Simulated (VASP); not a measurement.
PdPtSe2: single point with PBE

Crystal: PdPtSe2.

```xyz
4
Lattice="3.7677 0.0000 0.0000 -1.8839 3.2629 0.0000 0.0000 0.0000 7.2739" Properties=species:S:1:pos:R:3 pbc="T T T"
Pd    1.8839    1.0876    2.2842
Pt    0.0000    0.0000    4.0542
Se    1.8839    1.0876    5.2045
Se    0.0000    0.0000    1.1272
```

The cell was generated, and may not be a known phase.

- Program: VASP 6.6.1
- Task: single point
- Functional: PBE
- Potentials or basis: VASP PAW PBE potentials, release 64 (Pd, Pt, Se)
- Cutoff: 500 eV
- k mesh: 5 × 5 × 2
- Occupations: gaussian, width 0.15 eV
- Spin: no spin polarisation

```yaml
Pressure: 0.0 GPa
Largest_force: 0.018 eV/Å
Band_gap_on_the_k_mesh: zero (bands 16 and 17 overlap by 1.78 eV)
```

Forces in eV/Å, atoms in the order of the input:
```
Pd   0.000  0.000  0.010
Pt   0.000  0.000 -0.018
Se   0.000  0.000  0.005
Se   0.000  0.000  0.002
```

Levels at points of the mesh, in eV from the Fermi level:
```
           k point  band 12  band 13  band 14  band 15  band 16  band 17  band 18  band 19  band 20  band 21
(0.00, 0.00, 0.00)    -1.74    -1.74     0.39     0.91     1.37     1.37     1.61     1.61     4.69     5.87
(0.00, 0.00, 0.50)    -1.75    -1.75    -0.61     1.23     1.23     1.74     1.74     2.51     4.26     5.30
```

It took 55 s on 1 thread of Intel Xeon 8259CL (shared host), peak memory 0.21 GiB.

Caveat: the k points lie up to 0.43 Å⁻¹ apart, too coarse for converged energies and pressures of a metal; spin-orbit coupling is left out, which moves the levels of the heavy elements; this functional lacks dispersion, which binds layers or chains, so the pressure and a relaxed spacing across them are unreliable.
